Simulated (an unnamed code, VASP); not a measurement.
HfTe2W2 in VASP and in the unnamed code

File INCAR:

```
SYSTEM = HfTe2W2
PREC     = Accurate       ! precision mode
ENCUT    = 600            ! plane-wave cutoff, eV
EDIFF    = 1E-7           ! SCF threshold, eV
ISMEAR   = 0              ! smearing method
SIGMA    = 0.1            ! smearing width, eV
LREAL    = .False.        ! projectors in reciprocal space
LASPH    = .True.         ! aspherical terms in the spheres
NELM     = 100            ! most SCF steps
ALGO     = Fast           ! electronic algorithm
ISIF     = 3              ! what is computed and relaxed
LWAVE    = .False.        ! write WAVECAR
LCHARG   = .False.        ! write CHGCAR
GGA      = PE             ! functional
IBRION   = 2              ! ionic algorithm
NSW      = 90             ! ionic steps
EDIFFG   = -0.04          ! ionic threshold
```

File KPOINTS:

```
Automatic mesh
0
Gamma
  4 4 2
  0 0 0
```

Contents of POSCAR:

```
HfTe2W2
1.0
    4.1277209900      0.0000000000      0.0000000000
    0.0000000000      4.1277209900      0.0000000000
    0.0000000000      0.0000000000      8.3946250500
Hf Te W
1 2 2
Direct
    0.5000000000      0.5000000000      0.6315550800
    0.5000000000      0.0000000000      0.5140781900
    0.0000000000      0.5000000000      0.5140781900
    0.5000000000      0.0000000000      0.1009059400
    0.0000000000      0.5000000000      0.1009059400
```

Input for the unnamed code:

```yaml
crystal:
  lattice:
    - [4.12772099, 0.0, 0.0]
    - [0.0, 4.12772099, 0.0]
    - [0.0, 0.0, 8.39462505]
  atoms:
    - { symbol: Hf, position: [0.5, 0.5, 0.63155508] }
    - { symbol: Te, position: [0.5, 0.0, 0.51407819] }
    - { symbol: Te, position: [0.0, 0.5, 0.51407819] }
    - { symbol: W, position: [0.5, 0.0, 0.10090594] }
    - { symbol: W, position: [0.0, 0.5, 0.10090594] }
basis:
  ecutwfc: 420
kpoints:
  mp_grid: { grid: [4, 4, 2] }
hamiltonian:
  xc: pbe
scf:
  occupations: { method: gaussian, width: 0.1 }
  lower_state_search: "off"
output:
  forces: true
  stress: true
  eigenvalues: true
relax:
  adjacent_minimum: "off"
  f_tol: 0.04
  max_steps: 70
  cell: { stress_tol: 0.4 }
```

Alike in both runs: task relaxation of cell and atoms; functional PBE; k mesh 4 × 4 × 2; occupations gaussian, width 0.1 eV; no spin polarisation.

```csv
,VASP,unnamed code
version,VASP 6.6.1,unnamed code
potentials or method,"VASP PAW PBE potentials, release 64 (Hf_pv, Te, W_sv), cutoff 600 eV","scalar-relativistic, plane waves, PAW"
valence electrons in the cell,50,86
```

The unnamed code gave:

- gap on the k mesh at the Fermi level, each at its own relaxed structure (eV): none
- relaxed volume (Å³/atom): 23.81
- relaxed cell length with the largest relative difference (Å): 7.163

Task: Estimate VASP's values.

Result: gap on the k mesh at the Fermi level, each at its own relaxed structure (eV): none; relaxed volume (Å³/atom): 23.82; relaxed cell length with the largest relative difference (Å): 7.155.

A gap of «none» marks a metal or a gap that the smearing closes. VASP's potentials hold 50 valence electrons a cell and the unnamed code's 86, so a difference there can come from the potentials and not from the codes.

The k mesh is coarse, so the values compare programs but aren't converged. Spin-orbit coupling is off throughout. Noted on VASP's run: the volume moved by over 15 %.

Run times:

|  | VASP | unnamed code |
| --- | --- | --- |
| wall time | not given | 98 s |
| run on | 1 core | 1 thread |
| processor | Intel Xeon 6975P-C (Granite Rapids) | Intel Xeon Platinum 8259CL (Skylake/Cascade Lake) |
| launch command | `mpirun -np 1 vasp_std > vasp.out` | `dft run input.yaml --threads 1 --pin off --max-ram 2560MiB --backend cpu --events-out ev --progress --plain --runs-dir out` |

Each time is that of a single run on a shared host, so it is rough. The unnamed code's time covers its whole relaxation, of 11 steps. The unnamed code was a development build. These times show the scale of the cost.
